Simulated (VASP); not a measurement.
Rb, 1 atom in the cell. Symmetry: Im-3m, No. 229, cubic system. Conventional cell: a = 5.252 Å, b = 5.252 Å, c = 5.252 Å, α = 90.00°, β = 90.00°, γ = 90.00°. 

* Program: VASP 6.6.1
* Task: relaxation of cell and atoms
* Functional: PBE
* Potentials or basis: VASP PAW PBE potentials, release 64 (Rb_sv)
* Cutoff: 600 eV
* k mesh: 10 × 10 × 10
* Occupations: fermi-dirac, width 0.08 eV
* Spin: no spin polarisation
* Target pressure: 1 GPa
* Dipole correction: no
* Further INCAR settings: ALGO = Normal; EDIFF = 1e-06; IBRION = 2; EDIFFG = -0.005; NSW = 60; ISIF = 3

Potentials or basis: VASP PAW PBE potentials, release 64 (Rb_sv).

Run with:

```bash
$ cat potpaw_PBE.64/Rb_sv/POTCAR > POTCAR
$ mpirun -np 1 vasp_std > vasp.out
```

Hardware: 1 thread of Intel(R) Xeon(R) 6975P-C (Granite Rapids), on a shared host.

Task: How long does it take, and how much memory?

Result: Wall time 12 s on 1 thread of Intel(R) Xeon(R) 6975P-C (Granite Rapids) (shared host), peak memory 0.22 GiB. Counts: scf iterations 14, k points 47, ion steps 2.
